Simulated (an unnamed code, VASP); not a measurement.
**Ru: VASP beside the unnamed code**

INCAR

```
PREC = Accurate ; ENCUT = 600
EDIFF = 1E-7 ; ISMEAR = -1
SIGMA = 0.15 ; LREAL = F
LASPH = T ; NELM = 60
ALGO = Normal ; ISIF = 3
LWAVE = F ; LCHARG = F
IBRION = 2 ; NSW = 80
EDIFFG = -0.001
```

KPOINTS

```
regular mesh
0
Gamma
  15 15 8
```

File POSCAR:

```
Ru
1.0
    2.6743058386      0.0000000000      0.0000000000
   -1.3371529193      2.3160167938      0.0000000000
    0.0000000000      0.0000000000      4.2260483473
Ru
2
Direct
    0.3333333333      0.6666666667      0.2500000000
    0.6666666667      0.3333333333      0.7500000000
```

Input for the unnamed code:

```yaml
crystal:
  lattice:
    - [2.6743058386, 0.0, 0.0]
    - [-1.3371529193, 2.3160167938, 0.0]
    - [0.0, 0.0, 4.2260483473]
  atoms:
    - { symbol: Ru, position: [0.3333333333, 0.6666666667, 0.25] }
    - { symbol: Ru, position: [0.6666666667, 0.3333333333, 0.75] }
basis:
  ecutwfc: 420
kpoints:
  mp_grid: { grid: [15, 15, 8] }
hamiltonian:
  xc: lda
  pseudopotentials: { kind: paw, paw: { folder: soft_1 } }
scf:
  occupations: { method: fermi_dirac, width: 0.15 }
output:
  forces: true
  stress: true
  eigenvalues: true
relax:
  adjacent_minimum: "off"
  f_tol: 0.001
  max_steps: 60
  cell: { stress_tol: 0.01 }
```

Alike in both runs: task relaxation of cell and atoms; functional LDA; k mesh 15 × 15 × 8; occupations fermi-dirac, width 0.15 eV; no spin polarisation.

|  | VASP | unnamed code |
| --- | --- | --- |
| version | VASP 6.6.1 | unnamed code |
| potentials or method | VASP PAW LDA potentials, release 64 (Ru_pv), cutoff 600 eV | scalar-relativistic, plane waves, PAW |
| valence electrons in the cell | 28 | 32 |

The unnamed code gave:

| Property | Result |
| --- | --- |
| gap on the k mesh at the Fermi level, each at its own relaxed structure (eV) | none |
| relaxed volume (Å³/atom) | 13.10 |
| relaxed cell length with the largest relative difference (Å) | 4.226 |

What did VASP give for the same quantities?

gap on the k mesh at the Fermi level, each at its own relaxed structure (eV): none; relaxed volume (Å³/atom): 13.14; relaxed cell length with the largest relative difference (Å): 4.230.

LDA's correlation is that of Perdew and Zunger in VASP and of Perdew and Wang (1992) in the unnamed code. A gap of «none» marks a metal or a gap that the smearing closes. VASP's potentials hold 28 valence electrons a cell and the unnamed code's 32, so a difference there can come from the potentials and not from the codes.

Cost of the runs:

- unnamed code: 4.6 s of wall time on 3 threads of an Intel Xeon at 2.3 GHz, started by `dft run input.yaml --threads 3 --pin off --max-ram 6144MiB --backend cpu --events-out ev --progress --plain --runs-dir out`.

Each time is that of a single run on a host shared with other jobs, which can slow it. The unnamed code's time covers its whole relaxation, of 4 steps. The unnamed code was a development build. These times show the scale of the cost.
